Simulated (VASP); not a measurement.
Wanted: the native input for a VASP 6.6.1 run.

```
Task                   : single point
Functional             : PBEsol
Potentials or basis    : VASP PAW PBE potentials, release 64 (Fe, Ni)
Cutoff                 : 520 eV
k mesh                 : 16 × 16 × 12
Occupations            : gaussian, width 0.1 eV
Spin                   : collinear spin, ferromagnetic start
Starting moments       : [2.79, 0.75] μB
Dipole correction      : no
Further INCAR settings : ALGO = Normal; EDIFF = 1e-07; NBANDS = 20
```

The structure of FeNi lies in POSCAR:

```
FeNi
1.0
    2.4928252431      0.0000000000      0.0000000000
    0.0000000000      2.4928252431      0.0000000000
    0.0000000000      0.0000000000      3.5117367464
Fe Ni
1 1
Direct
    0.0000000000      0.0000000000      0.0000000000
    0.5000000000      0.5000000000      0.5000000000
```

This cell differs from its parent crystal: biaxial strain in the a-b plane: +1.0 %.

One way to write it, as run:

INCAR

```
SYSTEM = FeNi
PREC     = Accurate       ! precision mode
ENCUT    = 520            ! plane-wave cutoff, eV
EDIFF    = 1E-7           ! SCF threshold, eV
ISMEAR   = 0              ! smearing method
SIGMA    = 0.1            ! smearing width, eV
LREAL    = .FALSE.        ! projectors in reciprocal space
LASPH    = .TRUE.         ! aspherical terms in the spheres
NELM     = 150            ! most SCF steps
ALGO     = Normal         ! electronic algorithm
ISIF     = 2              ! what is computed and relaxed
LWAVE    = .FALSE.        ! write WAVECAR
LCHARG   = .FALSE.        ! write CHGCAR
ISPIN    = 2              ! spin polarisation
MAGMOM   = 2.79 0.75      ! initial moments
LORBIT   = 11             ! projections on sites
LMAXMIX  = 4              ! l up to which the mixer works
GGA      = PS             ! functional
NBANDS   = 20             ! bands
```

KPOINTS

```
regular mesh
0
G
  16 16 12
  0 0 0
```

Potentials or basis: VASP PAW PBE potentials, release 64 (Fe, Ni).

Command:

```bash
$ cat potpaw_PBE.64/Fe/POTCAR potpaw_PBE.64/Ni/POTCAR > POTCAR
$ mpirun -np 1 vasp_std > vasp.out
```

Results of the run:

```json
{"Pressure": "-2.5 GPa", "Net moment": "3.21 μB per cell", "Site moments": "Fe +2.58; Ni +0.62 μB", "Valence electrons inside the program's atomic spheres": "Fe 7.24; Ni 9.42"}
```

Caveat: the cell differs from its parent crystal (biaxial strain in the a-b plane: +1.0 %); the PAW data sets were made with another functional, which shifts forces and pressure a little.

It took 5 min on 1 thread of Intel(R) Xeon(R) Platinum 8375C CPU @ 2.90GHz (Ice Lake), with other jobs on the host, peak memory 0.32 GiB.
